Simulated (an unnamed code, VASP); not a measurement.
ScRu3: VASP beside the unnamed code

```xyz
4
Lattice="2.2922 -3.7315 0.0000 2.2922 3.7315 0.0000 0.0000 0.0000 4.8896" Properties=species:S:1:pos:R:3 pbc="T T T"
Sc    0.0000    0.0000    0.0000
Ru    2.2922    1.1945    2.4448
Ru    2.2922   -1.1945    2.4448
Ru    0.0000    0.0000    2.4448
```

Alike in both runs: functional PBE; k mesh 4 × 4 × 4; occupations gaussian, width 0.1 eV; no spin polarisation.

The unnamed code relaxed the structure, and its values are those at the end. VASP's run is a single point on that final structure, the one shown.

|  | VASP | unnamed code |
| --- | --- | --- |
| version | VASP 6.6.1 | unnamed code |
| potentials or method | VASP PAW PBE potentials, release 64 (Sc_sv, Ru_sv) | scalar-relativistic, plane waves, PAW |
| plane-wave cutoff (eV) | 560 | 420 |
| valence electrons in the cell | 59 | 59 |

```tsv
	VASP	unnamed code	unnamed code less VASP
gap on the k mesh at the Fermi level (eV)	none	none	-
pressure (GPa)	-0.1	0.0	+0.09
rms of the force components (eV/Å)	0.006	0.007	+0.0005
```

A gap of «none» marks a metal or a gap that the smearing closes.

The k mesh is coarse, so the values compare programs but aren't converged.

Cost of the runs:

|  | VASP | unnamed code |
| --- | --- | --- |
| wall time | not given | 63 s |
| run on | 1 core | 1 thread |
| processor | AMD EPYC 9R45 (Zen 5) | Arm Neoverse V1 |
| launch command | `mpirun -np 1 vasp_std > vasp.out` | `dft run input.yaml --threads 1 --pin off --max-ram 2560MiB --backend cpu --events-out ev --progress --plain --runs-dir out` |

Each time is that of a single run on a host shared with other jobs, which can slow it. The unnamed code's time covers its whole relaxation, of 16 steps. The unnamed code was a development build. These times show the scale of the cost.
